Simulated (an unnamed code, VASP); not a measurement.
**CsLa4 in VASP and in the unnamed code**

```
Cs La
1.0
     5.96981    0.00000    0.00000
     0.00000    5.96981    0.00000
     0.00000    0.00000    5.96981
Cs La
1 4
Direct
  0.50000 0.50000 0.50000
  0.00000 0.50000 0.50000
  0.50000 0.00000 0.50000
  0.50000 0.50000 0.00000
  0.00000 0.00000 0.00000
```

Alike in both runs: functional PBE; k mesh 4 × 4 × 4; occupations gaussian, width 0.1 eV; no spin polarisation.

The unnamed code relaxed the structure, and its values are those at the end. VASP's run is a single point on that final structure, the one shown.

|  | VASP | unnamed code |
| --- | --- | --- |
| version | VASP 6.6.1 | unnamed code |
| potentials or method | VASP PAW PBE potentials, release 64 (Cs_sv, La) | scalar-relativistic, plane waves, PAW |
| plane-wave cutoff (eV) | 500 | 420 |
| valence electrons in the cell | 53 | 53 |

The unnamed code gave:

| Item | Value |
| --- | --- |
| gap on the k mesh at the Fermi level (eV) | none |
| pressure (GPa) | 0.3 |

Question: Which values does VASP return?

Answer: gap on the k mesh at the Fermi level (eV): none; pressure (GPa): 0.5.

A gap of «none» marks a metal or a gap that the smearing closes. With one functional, cell and mesh, what is left measures potentials, basis and numerics.

Neither program's run includes spin-orbit coupling.

Time and hardware:

- unnamed code: 21 s of wall time on 1 thread of an Arm Neoverse V2, started by `dft run input.yaml --threads 1 --pin off --max-ram 2560MiB --backend cpu --events-out ev --progress --plain --runs-dir out`.

Each time is that of a single run on a host shared with other jobs, which can slow it. The unnamed code's time covers its whole relaxation, of 4 steps. The unnamed code was a development build. These times show the scale of the cost.
